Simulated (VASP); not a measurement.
# GeSe2 in VASP: a series of runs

Runs on GeSe2. Level: PBE+D3(BJ). Tasks: single point.

Everything below comes from runs of VASP 6.6.1. Logs are shortened: lines on timing, memory, paths and dates and some standing lists are left out, and cuts for length are marked.

## (1) The cell of the first run

The cell holds a slab with vacuum, 3 atoms: a = 3.398 Å, b = 3.398 Å, c = 32.000 Å, α = 90.00°, β = 90.00°, γ = 120.00°.

## (2) Single point, PBE+D3(BJ)

INCAR

```
  ALGO = Normal
  DIPOL = 0.5 0.5 0.500
  EDIFF = 1E-6
  ENCUT = 410
  GGA = PE
  GGA_COMPAT = False
  IDIPOL = 3
  ISIF = 2
  ISMEAR = 0
  IVDW = 12
  LASPH = True
  LCHARG = False
  LDIPOL = True
  LREAL = False
  LWAVE = False
  NBANDS = 20
  NELM = 120
  NELMDL = -8
  PREC = Accurate
  SIGMA = 0.1
```

KPOINTS

```
k-points
0
Gamma
  15 15 1
```

POSCAR

```
GeSe2
1.0
    3.3980000000      0.0000000000      0.0000000000
   -1.6990000000      2.9427543221      0.0000000000
    0.0000000000      0.0000000000     32.0000000000
Ge Se
1 2
Direct
    0.0000000000      0.0000000000      0.5000000000
    0.3333333333      0.6666666667      0.5507343750
    0.6666666667      0.3333333333      0.4492656250
```

Potentials or basis: VASP PAW PBE potentials, release 64 (Ge_d, Se).

The run is started by

```
> cat potpaw_PBE.64/Ge_d/POTCAR potpaw_PBE.64/Se/POTCAR > POTCAR
> mpirun -np 1 vasp_std > vasp.out
```

OUTCAR:

```text
EDIFF = 1E-6
   ENCUT = 410
   GGA = PE
   ISIF = 2
   ISMEAR = 0
   IVDW = 12
   LASPH = True
   LREAL = False
   NELM = 120
   NELMDL = -8
   PREC = Accurate
 IVDW          = 12

 ion  position               nearest neighbor table
   1  0.000  0.000  0.500-   2 2.55   3 2.55   3 2.55   2 2.55   3 2.55   2 2.55
   2  0.333  0.667  0.551-   1 2.55   1 2.55   1 2.55
   3  0.667  0.333  0.449-   1 2.55   1 2.55   1 2.55

  LATTYP: Found a hexagonal cell.
 ALAT       =     3.3980000000
 C/A-ratio  =     9.4173042966

  Lattice vectors:

 A1 = (   3.3980000000,   0.0000000000,   0.0000000000)
 A2 = (  -1.6990000000,   2.9427543221,   0.0000000000)
 A3 = (   0.0000000000,   0.0000000000,  32.0000000000)

Analysis of symmetry for initial positions (statically):
=====================================================================
 Subroutine PRICEL returns:
 Original cell was already a primitive cell.

 Routine SETGRP: Setting up the symmetry group for a
 hexagonal supercell.

 Subroutine GETGRP returns: Found 12 space group operations
 (whereof 12 operations were pure point group operations)
 out of a pool of 24 trial point group operations.

The static configuration has the point symmetry D_3d.

Analysis of symmetry for dynamics (positions and initial velocities):
=====================================================================
 Subroutine PRICEL returns:
 Original cell was already a primitive cell.

 Routine SETGRP: Setting up the symmetry group for a
 hexagonal supercell.

 Subroutine GETGRP returns: Found 12 space group operations
 (whereof 12 operations were pure point group operations)
 out of a pool of 24 trial point group operations.

The dynamic configuration has the point symmetry D_3d.

 Subroutine INISYM returns: Found 12 space group operations
 (whereof 12 operations are pure point group operations),
 and found     1 'primitive' translations

----------------------------------------------------------------------------------------

                                     Primitive cell

  volume of cell :     319.9833

  direct lattice vectors                    reciprocal lattice vectors
     3.398000000  0.000000000  0.000000000     0.294290759  0.169908849  0.000000000
    -1.699000000  2.942754322  0.000000000     0.000000000  0.339817698  0.000000000
     0.000000000  0.000000000 32.000000000     0.000000000  0.000000000  0.031250000

  length of vectors
     3.398000000  3.398000000 32.000000000     0.339817698  0.339817698  0.031250000

  position of ions in fractional coordinates (direct lattice)
     0.000000000  0.000000000  0.500000000
     0.333333333  0.666666667  0.550734375
     0.666666667  0.333333333  0.449265625

  ion indices of the primitive-cell ions
   primitive index   ion index
                 1           1
                 2           2
                 3           3

----------------------------------------------------------------------------------------

 KPOINTS: k-points

Automatic generation of k-mesh.
 Grid dimensions read from file:
 generate k-points for:   15   15    1

 Generating k-lattice:

  Cartesian coordinates                     Fractional coordinates (reciprocal lattice)
     0.019619384  0.011327257  0.000000000     0.066666667  0.000000000  0.000000000
     0.000000000  0.022654513  0.000000000     0.000000000  0.066666667  0.000000000
     0.000000000  0.000000000  0.031250000     0.000000000  0.000000000  1.000000000

  Length of vectors
     0.022654513  0.022654513  0.031250000

  Shift w.r.t. Gamma in fractional coordinates (k-lattice)
     0.000000000  0.000000000  0.000000000

 Subroutine IBZKPT returns following result:
 ===========================================

 Found     27 irreducible k-points:

 Following reciprocal coordinates:
            Coordinates               Weight
  0.000000  0.000000  0.000000      1.000000
  0.066667  0.000000  0.000000      6.000000
  0.133333  0.000000  0.000000      6.000000
  0.200000 -0.000000  0.000000      6.000000
  0.266667  0.000000  0.000000      6.000000
  0.333333  0.000000  0.000000      6.000000
[... 16 lines left out ...]
  0.333333  0.200000  0.000000     12.000000
  0.400000  0.200000  0.000000      6.000000
 [... further k-points ...]
   k-points           NKPTS =     27   k-points in BZ     NKDIM =     27   number of bands    NBANDS=     20
   number of dos      NEDOS =    301   number of ions     NIONS =      3
   total plane-waves  NPLWV = 124416
   dimension x,y,z NGX =    24 NGY =   24 NGZ =  216
   dimension x,y,z NGXF=    48 NGYF=   48 NGZF=  432
   ions per type =               1   2
   NGX,Y,Z   is equivalent  to a cutoff of  11.74, 11.74, 11.22 a.u.
   NGXF,Y,Z  is equivalent  to a cutoff of  23.48, 23.48, 22.44 a.u.
 SYSTEM =  unknown system
   PREC   = accura    normal or accurate (medium, high low for compatibility)
   ISTART =      0    job   : 0-new  1-cont  2-samecut
   ICHARG =      2    charge: 1-file 2-atom 10-const
   ISPIN  =      1    spin polarized calculation?
   LNONCOLLINEAR =      F non collinear calculations
   LSORBIT =      F    spin-orbit coupling
   LASPH  =      T    aspherical Exc in radial PAW
   ENCUT  =  410.0 eV  30.13 Ry    5.49 a.u.   5.61  5.61 52.83*2*pi/ulx,y,z
   NELM   =    120;   NELMIN=  2; NELMDL= -8     # of ELM steps
   EDIFF  = 0.1E-05   stopping-criterion for ELM
   LREAL  =      F    real-space projection
   EDIFFG = 0.1E-04   stopping-criterion for IOM
   NSW    =      0    number of steps for IOM
   IBRION =     -1    ionic relax: 0-MD 1-quasi-New 2-CG
   NFREE  =      0    steps in history (QN), initial steepest desc. (CG)
   ISIF   =      2    stress and relaxation
   ISYM   =      2    0-nonsym 1-usesym 2-fastsym
   POTIM  = 0.5000    time-step for ionic-motion
   TEBEG  =    0.0;   TEEND  =   0.0 temperature during run
   PSTRESS=    0.0 pullay stress
   NELECT =      26.0000    total number of electrons
   NUPDOWN=      -1.0000    fix difference up-down
   EMIN   =  10.00;   EMAX   =-10.00  energy-range for DOS
   EFERMI =   0.00;   METHOD = LEGACY
   ISMEAR =     0;   SIGMA  =   0.10  broadening in eV -4-tet -1-fermi 0-gaus
   EFERMI_NEDOS =   21; number of points for ismear=-14 and -15
   IALGO  =     38    algorithm
   IMIX   =      4    mixing-type and parameters
     AMIX     =   0.40;   BMIX     =  1.00
     AMIX_MAG =   1.60;   BMIX_MAG =  1.00
  volume/ion in A,a.u.               =     106.66       719.78
  Fermi-wavevector in a.u.,A,eV,Ry     =   0.709072  1.339951  6.840774  0.502783
  Thomas-Fermi vector in A             =   1.795556
   LORBIT       =      0    0 simple, 1 ext, 2 COOP (PROOUT), +10 PAW based schemes
   GGA     = PE    functional components
   LHFCALC =     F    Hartree Fock is set to
   AEXX    =    0.0000 exact exchange contribution
   IVDW    =    12    specifies the selected vdW correction
   LEPSILON=     F    determine dielectric tensor
   LRPA    =     F    only Hartree local field effects (RPA)
 non-spin polarized calculation
 Gauss-broadening in eV      SIGMA  =   0.10
  energy-cutoff  :      410.00
  volume of cell :      319.98
 maximum number of plane-waves:      6105
 NGX is ok and might be reduce to    24
   NGX = 11   NGY = 11   NGZ =105

 dipolmoment           0.000000      0.000000      0.000000 electrons x Angstroem

 number of electron      26.0000032 magnetization

 dipolmoment           0.000000      0.000000     -0.000000 electrons x Angstroem

 Free energy of the ion-electron system (eV)
  ---------------------------------------------------
  ext. energy  EPLUGINS =         0.00000000
  ---------------------------------------------------
  free energy    TOTEN  =       -11.57055844 eV

  energy without entropy =      -11.56348508  energy(sigma->0) =      -11.56702176

 E-fermi :  -2.9521     XC(G=0):  -2.3703

 val. band max:       -2.9713406041   @ k =   0.0667   0.0667   0.0000
 cond. band min:      -2.9277365956   @ k =   0.4000   0.0667   0.0000
 fundamental gap:      0.0436040085
 Fermi energy:        -2.9521413406

 k-point     1 :       0.0000    0.0000    0.0000
  band No.  band energies     occupation
      1     -27.9539      2.00000
      2     -27.9539      2.00000
      3     -27.9170      2.00000
      4     -27.9157      2.00000
      5     -27.9157      2.00000
      6     -18.4283      2.00000
[... 12 lines left out ...]
     19       1.7023      0.00000
     20       2.0254      0.00000

 k-point     2 :       0.0667    0.0000    0.0000
  band No.  band energies     occupation
      1     -27.9545      2.00000
      2     -27.9527      2.00000
      3     -27.9166      2.00000
      4     -27.9162      2.00000
      5     -27.9158      2.00000
      6     -18.3651      2.00000
[... 12 lines left out ...]
     19       1.9069      0.00000
     20       2.1458      0.00000

 k-point     3 :       0.1333    0.0000    0.0000
  band No.  band energies     occupation
      1     -27.9563      2.00000
      2     -27.9493      2.00000
      3     -27.9191      2.00000
      4     -27.9159      2.00000
      5     -27.9140      2.00000
      6     -18.1773      2.00000
[... 12 lines left out ...]
     19       2.3310      0.00000
     20       2.5293      0.00000

 k-point     4 :       0.2000   -0.0000    0.0000
  band No.  band energies     occupation
      1     -27.9594      2.00000
      2     -27.9446      2.00000
      3     -27.9226      2.00000
      4     -27.9160      2.00000
      5     -27.9107      2.00000
      6     -17.8708      2.00000
[... 429 lines left out ...]
 k-point    23 :       0.3333    0.2000    0.0000
  band No.  band energies     occupation
      1     -27.9633      2.00000
      2     -27.9412      2.00000
      3     -27.9284      2.00000
      4     -27.9164      2.00000
      5     -27.8985      2.00000
      6     -15.9126      2.00000
[... 12 lines left out ...]
     19       4.8214      0.00000
     20       5.3012      0.00000

 k-point    24 :       0.4000    0.2000    0.0000
  band No.  band energies     occupation
      1     -27.9634      2.00000
      2     -27.9413      2.00000
      3     -27.9286      2.00000
      4     -27.9159      2.00000
      5     -27.8982      2.00000
      6     -15.6571      2.00000
[... 12 lines left out ...]
     19       5.7036      0.00000
     20       5.7130      0.00000

 [... further k-points ...]

------------------------ aborting loop because EDIFF is reached ----------------------------------------

 vacuum level on the upper side and lower side of the slab       (xc-potential included)        -0.005        -0.005

 Edisp (eV)   -0.83180

 E8    (eV) :    -0.3731

  FORCE on cell =-STRESS in cart. coord.  units (eV):
  Direction    XX          YY          ZZ          XY          YZ          ZX
  --------------------------------------------------------------------------------------
  -------------------------------------------------------------------------------------
  Total       3.51141     3.51141    -1.71438     0.00000    -0.00000     0.00000
  in kB      17.58187    17.58187    -8.58402     0.00000    -0.00000     0.00000
  external pressure =        8.86 kB  Pullay stress =        0.00 kB

 VOLUME and BASIS-vectors are now :
 -----------------------------------------------------------------------------
  energy-cutoff  :      410.00
  volume of cell :      319.98
      direct lattice vectors                 reciprocal lattice vectors
     3.398000000  0.000000000  0.000000000     0.294290759  0.169908849  0.000000000
    -1.699000000  2.942754322  0.000000000     0.000000000  0.339817698  0.000000000
     0.000000000  0.000000000 32.000000000     0.000000000  0.000000000  0.031250000

 POSITION                                       TOTAL-FORCE (eV/Angst)
 -----------------------------------------------------------------------------------
      0.00000      0.00000     16.00000        -0.000000      0.000000      0.000000
     -0.00000      1.96184     17.62350         0.000000      0.000000     -0.506689
      1.69900      0.98092     14.37650        -0.000000     -0.000000      0.506689
 -----------------------------------------------------------------------------------
    total drift:                                0.000000     -0.000000      0.000000

  FREE ENERGIE OF THE ION-ELECTRON SYSTEM (eV)
  ---------------------------------------------------
  free  energy   TOTEN  =       -12.4023560614 eV

  energy  without entropy=      -12.3952827025  energy(sigma->0) =      -12.39881938

 vacuum level on the upper side and lower side of the slab         1.950         1.950
```

It took 2.5 min on 1 thread of Intel Xeon 8481C, shared host; peak memory 0.4 GiB.

What came out:

| Quantity | Value |
| --- | --- |
| Free energy | -12.4024 eV |
| Largest force | 0.507 eV/Å |
| Band gap on the k mesh | zero (bands 13 and 14 overlap by 0.61 eV) |
| Dispersion energy per atom | -0.277 eV |

Forces in eV/Å, atoms in the order of the input:
```
Ge   0.000  0.000  0.000
Se   0.000  0.000 -0.507
Se   0.000  0.000  0.507
```

Levels at points of the mesh, in eV from the Fermi level:
```
           k point  band 10  band 11  band 12  band 13  band 14  band 15  band 16  band 17
(0.00, 0.00, 0.00)    -0.16    -0.16     0.22     0.22     1.49     3.93     4.43     4.43
```

(Part 1 of 2 ends here.)

The gap in the log of VASP goes by the Fermi energy; the results here count the filled bands.